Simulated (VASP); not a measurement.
# Hf4Si3O16 (a cell with a defect) in VASP: further runs, part 2 of 2

VASP 6.6.1.

**3. Single point, PBE**

The input, INCAR:

```
SYSTEM = Hf4Si3O16
PREC = Accurate ; ENCUT = 520
EDIFF = 1E-6 ; ISMEAR = -1
SIGMA = 0.01 ; LREAL = .FALSE.
LASPH = .TRUE. ; NELM = 120
ALGO = Normal ; ISIF = 2
LWAVE = .FALSE. ; LCHARG = .FALSE.
GGA = PE ; NELECT = 152.0
NBANDS = 91 ; GGA_COMPAT = .FALSE.
```

The input, KPOINTS:

```
regular mesh
0
G
  1 1 1
  0 0 0
```

The input, POSCAR:

```
Hf4Si3O16
1.0
    6.6465279200      0.0000000000      0.0000000000
    0.0000000000      6.6465279200      0.0000000000
    0.0000000000      0.0000000000      6.0147349600
Hf Si O
4 3 16
Direct
    0.0093984300      0.0016988265      0.0052048269
    0.4428649742      0.5017005946      0.5757867124
    0.0088468449      0.5017071852      0.3077121327
    0.5181470452      0.0016962524      0.7177278570
   -0.0605180536      0.5017126462      0.8228472041
    0.5139684714      0.0016524869      0.2395511642
    0.0057780298      0.0017404941      0.4940137162
   -0.0254444774      0.8159512018      0.3255029521
    0.4569497626      0.2833854813      0.8033274409
    0.1400681158      0.5016776963      0.6265714454
    0.6871722589      0.0016144724      0.0480666054
    0.3003660645      0.0017088085      0.1148177057
    0.7826696261      0.5016928411      0.6049837171
   -0.0255020693      0.1874800487      0.3254570393
    0.4569190524      0.7199850832      0.8033505048
    0.2968812297      0.5017046172      0.2597050474
    0.8319960594      0.0017394496      0.6776857208
    0.0297615212      0.7260404208      0.8962837261
    0.5428650280      0.1900457315      0.4059931870
    0.0296872656      0.2773716366      0.8963379807
    0.5428374495      0.8132617585      0.4060102408
    0.2160191822      0.0017532453      0.6129778192
    0.7995722374      0.5017538879      0.0653058916
```

Potentials or basis: VASP PAW PBE potentials, release 64 (Hf_pv, Si, O).

Command:

```console
$ cat potpaw_PBE.64/Hf_pv/POTCAR potpaw_PBE.64/Si/POTCAR potpaw_PBE.64/O/POTCAR > POTCAR
$ mpirun -np 1 vasp_gam > vasp.out
```

OUTCAR:

```text
SYSTEM = Hf4Si3O16
   PREC = Accurate
   ENCUT = 520
   EDIFF = 1E-6
   ISMEAR = -1
   LREAL = .FALSE.
   LASPH = .TRUE.
   NELM = 120
   ISIF = 2
   GGA = PE
   NELECT = 152.0

 ion  position               nearest neighbor table
   1  0.009  0.002  0.005-  20 1.95  18 1.95  12 2.04  11 2.16  17 2.30  14 2.30   8 2.30  22 2.73
                             7 2.94   7 3.07   4 3.69   3 3.79   3 3.79   4 3.80
   2  0.443  0.502  0.576-  15 2.00   9 2.00  10 2.04  16 2.13  13 2.27  21 2.40  19 2.40   3 3.30
                             4 3.47   4 3.47
   3  0.009  0.502  0.308-  16 1.94  23 2.02  14 2.10   8 2.10  10 2.11  13 2.34  20 2.89  18 2.89
[... 332 lines left out ...]
  in kB      256.0180080    271.4830730    309.6447390      0.0232762      0.0110720    -37.3501675
  external PRESSURE =     279.0486067 kB  Pullay stress =       0.0000000 kB

 VOLUME and BASIS-vectors are now :
 -----------------------------------------------------------------------------
  energy-cutoff  :      520.00
  volume of cell :      265.71
      direct lattice vectors                 reciprocal lattice vectors
     6.646527920  0.000000000  0.000000000     0.150454495  0.000000000  0.000000000
     0.000000000  6.646527920  0.000000000     0.000000000  0.150454495  0.000000000
     0.000000000  0.000000000  6.014734960     0.000000000  0.000000000  0.166258365

 POSITION                                       TOTAL-FORCE (eV/Angst)
 -----------------------------------------------------------------------------------
      0.06247      0.01129      0.03131         0.022957     -0.000578     -0.018363
      2.94351      3.33457      3.46320        -0.060676      0.000889      0.058805
      0.05880      3.33461      1.85081         0.008252      0.000648      0.062710
      3.44388      0.01127      4.31694        -0.024317     -0.001618     -0.039884
      6.24429      3.33465      4.94921         0.031029     -0.000293     -0.011126
      3.41611      0.01098      1.44084        -0.015575     -0.000367     -0.037422
[... 15 lines left out ...]
      1.43578      0.01165      3.68690         0.178286      0.000157      0.076316
      5.31438      3.33492      0.39280         0.080915     -0.000037      0.130914
 -----------------------------------------------------------------------------------
    total drift:                                0.000907      0.002649     -0.000637

  FREE ENERGIE OF THE ION-ELECTRON SYSTEM (eV)
  ---------------------------------------------------
  free  energy   TOTEN  =      -182.4716229560 eV

  energy  without entropy=     -182.4716229560  energy(sigma->0) =     -182.47162296
```

It took 56 s on 1 thread of Intel Xeon (Emerald Rapids), shared host; peak memory 0.32 GiB.

What came out:

```yaml
Free_energy: -182.4716 eV
Largest_force: 0.199 eV/Å
```

Forces on the atoms (eV/Å):
```
Hf   0.023 -0.001 -0.018
Hf  -0.061  0.001  0.059
Hf   0.008  0.001  0.063
Hf  -0.024 -0.002 -0.040
Si   0.031  0.000 -0.011
Si  -0.016  0.000 -0.037
Si  -0.006 -0.002 -0.001
O    0.023 -0.135 -0.096
O    0.030 -0.035 -0.136
O    0.102 -0.001 -0.163
O    0.104  0.001 -0.108
O   -0.169  0.000 -0.072
O   -0.079  0.001 -0.090
O    0.024  0.134 -0.095
O    0.029  0.037 -0.138
O   -0.077  0.000  0.126
O   -0.133 -0.001  0.110
O   -0.018  0.180  0.083
O   -0.018  0.063  0.138
O   -0.015 -0.179  0.082
O   -0.018 -0.061  0.138
O    0.178  0.000  0.076
O    0.081  0.000  0.131
```

Levels at points of the mesh, in eV from the Fermi level:
```tsv
k point	band 72	band 73	band 74	band 75	band 76	band 77	band 78	band 79	band 80	band 81
(0.00, 0.00, 0.00)	-1.10	-1.02	-0.58	-0.54	-0.29	4.24	4.35	4.36	4.66	4.69
```

Caveat: the k points lie up to 1.04 Å⁻¹ apart, too coarse for converged energies, forces and pressures; the cell carries a net charge on a neutralising background, which shifts energy and pressure; the cell is charged against a uniform background, so pressure and absolute levels hang on convention; spin-orbit coupling is left out, which moves the levels of the heavy elements.

**4. Single point, PBE, collinear spin**

The input, INCAR:

```
ALGO = Normal
EDIFF = 1E-6
ENCUT = 520
GGA = PE
GGA_COMPAT = False
ISIF = 2
ISMEAR = -1
ISPIN = 2
LASPH = True
LCHARG = False
LMAXMIX = 4
LORBIT = 11
LREAL = False
LWAVE = False
MAGMOM = 0.01 0 0 0 0 0 0 0 0.03 0.14 0 0.01 0.02 0.01 0.02 0.01 0 0.37 0 0.37 0 0 0
NBANDS = 95
NELECT = 151.0
NELM = 200
NUPDOWN = 1.0
PREC = Accurate
SIGMA = 0.01
```

The input, KPOINTS:

```
k-points
0
Gamma
  1 1 1
```

The input, POSCAR:

```
Hf4Si3O16
1.0
    6.6465279200      0.0000000000      0.0000000000
    0.0000000000      6.6465279200      0.0000000000
    0.0000000000      0.0000000000      6.0147349600
Hf Si O
4 3 16
Direct
    0.0061797679      0.0012183805     -0.0177179877
    0.5052310079      0.4986665278      0.4935264845
    0.0117130329      0.5019900676      0.3021654341
    0.4919010406     -0.0007665657      0.7379297724
    0.2284158012      0.5011443629      0.8718252816
    0.5052976592     -0.0010051865      0.2341724131
   -0.0062089561      0.0019053557      0.4917041266
   -0.0090851947      0.8177347730      0.3215744356
    0.4393208056      0.3072566646      0.7965040907
    0.1915846913      0.5002220769      0.5811670877
    0.6895061685     -0.0014347341      0.0557170020
    0.3137377929     -0.0008046306      0.0714769650
    0.7950838488      0.5035338812      0.5844510229
   -0.0096355572      0.1855391288      0.3208934413
    0.4368580159      0.6911981798      0.7974387952
    0.2923121701      0.5011151747      0.1548202882
    0.8100367688      0.0024915264      0.6693008132
    0.0545307271      0.6981168297      0.9205428064
    0.5066186497      0.1841507347      0.4054048958
    0.0568293708      0.3032441937      0.9199377922
    0.5068738205      0.8152248911      0.4073083879
    0.1873588759      0.0009818660      0.6489093910
    0.7153398071      0.4996243211      0.2287113246
```

Command:

```console
$ cat potpaw_PBE.64/Hf_pv/POTCAR potpaw_PBE.64/Si/POTCAR potpaw_PBE.64/O/POTCAR > POTCAR
$ mpirun -np 1 vasp_gam > vasp.out
```

Run time: 2.5 min. Hardware: 1 thread of Intel Xeon 8481C, shared host; peak memory 0.42 GiB.

It converged, with:

```
Free energy                                           : -186.0559 eV
Largest force                                         : 0.825 eV/Å
Net moment                                            : 1.00 μB per cell
Site moments                                          : Hf -0.00, -0.01, +0.00 (each value once); Si -0.00, +0.00 (each value once); O -0.00, +0.01, +0.00, +0.42, +0.02, +0.38 (each value once) μB
Valence electrons inside the program's atomic spheres : Hf 8.34, 8.45, 8.54, 8.32; Si 1.43, 1.75, 1.77; O 5.23, 5.08, 5.18, 5.19, 5.21, 4.98, 5.09, 5.13, 5.20, 5.11, 5.12, 5.22, 5.01 (each value once)
```

Forces in eV/Å, atoms in the order of the input:
```
Hf   0.073  0.002  0.019
Hf  -0.029 -0.007 -0.372
Hf  -0.064 -0.008 -0.186
Hf  -0.102  0.023  0.052
Si   0.824  0.043  0.013
Si  -0.027  0.004 -0.010
Si  -0.007  0.003  0.064
O   -0.069 -0.174 -0.055
O   -0.199 -0.095  0.056
O    0.123  0.003 -0.181
O    0.057  0.002 -0.124
O   -0.166  0.013  0.004
O   -0.187 -0.010 -0.382
O   -0.048  0.155 -0.045
O   -0.192  0.120  0.067
O    0.079 -0.014  0.264
O   -0.140 -0.019  0.183
O   -0.003  0.102  0.182
O    0.033  0.110  0.169
O   -0.062 -0.156  0.186
O    0.023 -0.105  0.176
O    0.095 -0.014  0.131
O   -0.015  0.022 -0.211
```

Caveat: the k points lie up to 1.04 Å⁻¹ apart, too coarse for converged energies, forces and pressures; the cell carries a net charge on a neutralising background, which shifts energy and pressure; the cell is charged against a uniform background, so pressure and absolute levels hang on convention; spin-orbit coupling is left out, which moves the levels of the heavy elements; the total moment is fixed, so each spin has its own Fermi level and the state may be an excited one.
